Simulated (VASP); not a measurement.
Input of a VASP 6.6.1 run:

The input INCAR:

```
SYSTEM = Sc
PREC = Accurate
ENCUT = 520
EDIFF = 1E-6
ISMEAR = -1
SIGMA = 0.03
LREAL = .False.
LASPH = .True.
NELM = 80
ALGO = Normal
ISIF = 2
LWAVE = .False.
LCHARG = .False.
GGA = PE
NBANDS = 18
```

Contents of KPOINTS:

```
regular mesh
0
Gamma
  10 10 10
  0 0 0
```

The input POSCAR:

```
Sc
1.0
    0.0000000000      3.2617030271      3.2617030271
    3.2617030271      0.0000000000      3.2617030271
    3.2617030271      3.2617030271      0.0000000000
Sc
2
Direct
    0.0000000000      0.0000000000      0.0000000000
    0.2500000000      0.2500000000      0.2500000000
```

Potentials or basis: VASP PAW PBE potentials, release 64 (Sc_sv).

Launch:

```sh
$ cat potpaw_PBE.64/Sc_sv/POTCAR > POTCAR
$ mpirun -np 1 vasp_std > vasp.out
```

(1) Estimate the band gap on the k mesh.

(2) Predict the pressure.

## Answers

(1) zero (bands 11 and 12 overlap by 0.62 eV).

(2) -0.2 GPa.

Time and hardware: the PBE single point behind this (2 atoms in its input) took 70 s of wall time on one MPI rank of Intel Xeon 8259CL. The host was shared, so the time is rough.
